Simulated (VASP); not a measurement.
# TaN (C222_1) in VASP: single point with PBE

Aim: the single point of TaN with PBE.

All numbers are computed with VASP 6.6.1; they aren't measurements. Logs are shortened: lines on timing, memory, paths and dates and some standing lists are left out, and cuts for length are marked.

## Step 1: The cell of the first run

The structure is orthorhombic, space group C222_1 (No. 20). Conventional cell: a = 2.800 Å, b = 4.850 Å, c = 5.914 Å, α = 90.00°, β = 90.00°, γ = 90.00°. Ta (site symmetry 2) has 6 N at 2.10 to 2.29 Å and 8 Ta at 2.80 to 2.97 Å within 3.0 Å. Within 2.9 Å of N (site symmetry 2) lie 6 Ta at 2.10 to 2.29 Å and 6 N at 2.80 Å.

## Step 2: Single point, PBE (atoms displaced along a vibrational mode, the cell strained)

The input, INCAR:

```
PREC = Accurate ; ENCUT = 520
EDIFF = 1E-6 ; ISMEAR = 0
SIGMA = 0.15 ; LREAL = False
LASPH = True ; NELM = 60
ALGO = Normal ; ISIF = 2
LWAVE = False ; LCHARG = True
GGA = PE ; LELF = True
LVHAR = True ; NBANDS = 24
```

The input, KPOINTS:

```
regular mesh
0
Gamma
  15 15 8
```

The input, POSCAR:

```
TaN
1.0
    2.8002236898      0.0000000000      0.0000000000
   -1.4001118449      2.4250648517      0.0000000000
    0.0000000000      0.0000000000      5.9142266377
Ta N
2 2
Direct
   -0.0514244632      0.0000000000      0.0000000000
    0.0514244632      0.0000000000      0.5000000000
    0.3333333333      0.6666666667      0.2500000000
    0.6666666667      0.3333333333      0.7500000000
```

Potentials or basis: VASP PAW PBE potentials, release 64 (Ta_pv, N).

Launch:

```
$ cat potpaw_PBE.64/Ta_pv/POTCAR potpaw_PBE.64/N/POTCAR > POTCAR
$ mpirun -np 1 vasp_std > vasp.out
```

OUTCAR:

```text
PREC = Accurate
   ENCUT = 520
   EDIFF = 1E-6
   ISMEAR = 0
   LREAL = False
   LASPH = True
   NELM = 60
   ISIF = 2
   GGA = PE

 ion  position               nearest neighbor table
   1  0.949  0.000  0.000-   4 2.10   3 2.10   3 2.20   4 2.20   3 2.29   4 2.29   2 2.97   2 2.97

   2  0.051  0.000  0.500-   3 2.10   4 2.10   4 2.20   3 2.20   4 2.29   3 2.29   1 2.97   1 2.97

   3  0.333  0.667  0.250-   2 2.10   1 2.10   1 2.20   2 2.20   1 2.29   2 2.29
   4  0.667  0.333  0.750-   1 2.10   2 2.10   2 2.20   1 2.20   2 2.29   1 2.29

  LATTYP: Found a hexagonal cell.
 ALAT       =     2.8002236898
 C/A-ratio  =     2.1120550688

  Lattice vectors:

 A1 = (   2.8002236898,   0.0000000000,   0.0000000000)
 A2 = (  -1.4001118449,   2.4250648517,   0.0000000000)
 A3 = (   0.0000000000,   0.0000000000,   5.9142266377)

Analysis of symmetry for initial positions (statically):
=====================================================================
 Subroutine PRICEL returns:
 Original cell was already a primitive cell.

 Routine SETGRP: Setting up the symmetry group for a
 hexagonal supercell.

 Subroutine GETGRP returns: Found  4 space group operations
 (whereof  2 operations were pure point group operations)
 out of a pool of 24 trial point group operations.

The static configuration has the point symmetry C_2 .
 The point group associated with its full space group is D_2 .

Analysis of symmetry for dynamics (positions and initial velocities):
=====================================================================
 Subroutine PRICEL returns:
 Original cell was already a primitive cell.

 Routine SETGRP: Setting up the symmetry group for a
 hexagonal supercell.

 Subroutine GETGRP returns: Found  4 space group operations
 (whereof  2 operations were pure point group operations)
 out of a pool of 24 trial point group operations.

The dynamic configuration has the point symmetry C_2 .
 The point group associated with its full space group is D_2 .

 Subroutine INISYM returns: Found  4 space group operations
 (whereof  2 operations are pure point group operations),
 and found     1 'primitive' translations

----------------------------------------------------------------------------------------

                                     Primitive cell

  volume of cell :      40.1619

  direct lattice vectors                    reciprocal lattice vectors
     2.800223690  0.000000000  0.000000000     0.357114328  0.206180053  0.000000000
[... 90 lines left out ...]
   EDIFF  = 0.1E-05   stopping-criterion for ELM
   LREAL  =      F    real-space projection
   EDIFFG = 0.1E-04   stopping-criterion for IOM
   NSW    =      0    number of steps for IOM
   IBRION =     -1    ionic relax: 0-MD 1-quasi-New 2-CG
   NFREE  =      0    steps in history (QN), initial steepest desc. (CG)
   ISIF   =      2    stress and relaxation
   ISYM   =      2    0-nonsym 1-usesym 2-fastsym
   POTIM  = 0.5000    time-step for ionic-motion
   TEBEG  =    0.0;   TEEND  =   0.0 temperature during run
   PSTRESS=    0.0 pullay stress
   NELECT =      32.0000    total number of electrons
   NUPDOWN=      -1.0000    fix difference up-down
   EMIN   =  10.00;   EMAX   =-10.00  energy-range for DOS
   EFERMI =   0.00;   METHOD = LEGACY
   ISMEAR =     0;   SIGMA  =   0.15  broadening in eV -4-tet -1-fermi 0-gaus
   EFERMI_NEDOS =   21; number of points for ismear=-14 and -15
   IALGO  =     38    algorithm
   IMIX   =      4    mixing-type and parameters
     AMIX     =   0.40;   BMIX     =  1.00
     AMIX_MAG =   1.60;   BMIX_MAG =  1.00
  volume/ion in A,a.u.               =      10.04        67.76
  Fermi-wavevector in a.u.,A,eV,Ry     =   1.517703  2.868043 31.339967  2.303423
  Thomas-Fermi vector in A             =   2.626923
   LORBIT       =      0    0 simple, 1 ext, 2 COOP (PROOUT), +10 PAW based schemes
   GGA     = PE    functional components
   LHFCALC =     F    Hartree Fock is set to
   AEXX    =    0.0000 exact exchange contribution
   IVDW    =     0    specifies the selected vdW correction
   LEPSILON=     F    determine dielectric tensor
   LRPA    =     F    only Hartree local field effects (RPA)
 non-spin polarized calculation
 Gauss-broadening in eV      SIGMA  =   0.15
  energy-cutoff  :      520.00
  volume of cell :       40.16
 maximum number of plane-waves:      1098
 NGX is ok and might be reduce to    24

 number of electron      32.0000002 magnetization

 Free energy of the ion-electron system (eV)
  ---------------------------------------------------
  ext. energy  EPLUGINS =         0.00000000
  ---------------------------------------------------
  free energy    TOTEN  =       -43.27787902 eV

  energy without entropy =      -43.26648749  energy(sigma->0) =      -43.27218326

 E-fermi :   8.9104     XC(G=0): -13.7417

 val. band max:        8.9103368421   @ k =   0.0000   0.0000   0.1250
 cond. band min:       8.9113622607   @ k =  -0.1333   0.0667   0.1250
 fundamental gap:      0.0010254186
 Fermi energy:         8.9103982584

 k-point     1 :       0.0000    0.0000    0.0000
  band No.  band energies     occupation
      1     -26.5953      2.00000
      2     -25.7898      2.00000
      3     -25.2809      2.00000
      4     -25.2742      2.00000
      5     -25.2327      2.00000
      6     -25.2178      2.00000
[... 637 lines left out ...]
     23      15.4978      0.00000
     24      16.3976      0.00000

 [... further k-points ...]

------------------------ aborting loop because EDIFF is reached ----------------------------------------

  FORCE on cell =-STRESS in cart. coord.  units (eV):
  Direction    XX          YY          ZZ          XY          YZ          ZX
  --------------------------------------------------------------------------------------
  -------------------------------------------------------------------------------------
  Total       10.8152869     10.3784664      5.5712996      0.0000000      0.0000000      0.0000000
  in kB      431.4540829    414.0280090    222.2557717      0.0000000      0.0000000      0.0000000
  external PRESSURE =     355.9126212 kB  Pullay stress =       0.0000000 kB

 VOLUME and BASIS-vectors are now :
 -----------------------------------------------------------------------------
  energy-cutoff  :      520.00
  volume of cell :       40.16
      direct lattice vectors                 reciprocal lattice vectors
     2.800223690  0.000000000  0.000000000     0.357114328  0.206180053  0.000000000
    -1.400111845  2.425064852  0.000000000     0.000000000  0.412360106  0.000000000
     0.000000000  0.000000000  5.914226638     0.000000000  0.000000000  0.169083815

 POSITION                                       TOTAL-FORCE (eV/Angst)
 -----------------------------------------------------------------------------------
      2.65622      0.00000      0.00000         2.319806      0.000000      0.000000
      0.14400      0.00000      2.95711        -2.319806      0.000000      0.000000
     -0.00000      1.61671      1.47856        -0.000000     -0.142126      0.000000
      1.40011      0.80835      4.43567         0.000000      0.142126      0.000000
 -----------------------------------------------------------------------------------
    total drift:                               -0.000000      0.000000      0.000000

  FREE ENERGIE OF THE ION-ELECTRON SYSTEM (eV)
  ---------------------------------------------------
  free  energy   TOTEN  =       -43.2778790166 eV

  energy  without entropy=      -43.2664874938  energy(sigma->0) =      -43.27218326
```

stdout:

```text
POSCAR found type information on POSCAR TaN
 POSCAR found :  2 types and       4 ions
 scaLAPACK will be used
 LDA part: xc-table for (Slater+PW92), standard interpolation
 POSCAR, INCAR and KPOINTS ok, starting setup
 FFT: planning ... GRIDC
 FFT: planning ... GRID_SOFT
 FFT: planning ... GRID
 WAVECAR not read
 entering main loop
```

It took 1.8 min on 1 thread of Intel Xeon 6975P-C (Granite Rapids), shared host; peak memory 0.38 GiB.

Results:

```yaml
Free_energy: -43.2779 eV
Pressure: 35.6 GPa
Largest_force: 2.320 eV/Å
Band_gap_on_the_k_mesh: zero (bands 16 and 17 overlap by 0.97 eV)
```

Forces in eV/Å, atoms in the order of the input:
```
Ta   2.320  0.000  0.000
Ta  -2.320  0.000  0.000
N    0.000 -0.142  0.000
N    0.000  0.142  0.000
```

Caveat: the cell differs from its parent crystal (atoms displaced along a vibrational mode, the cell strained); the stress differs along the axes, from 22 to 43 GPa; spin-orbit coupling is left out, which moves the levels of the heavy elements; forces of over 1 eV/Å act on the atoms, so gaps and moduli don't describe the material at rest.
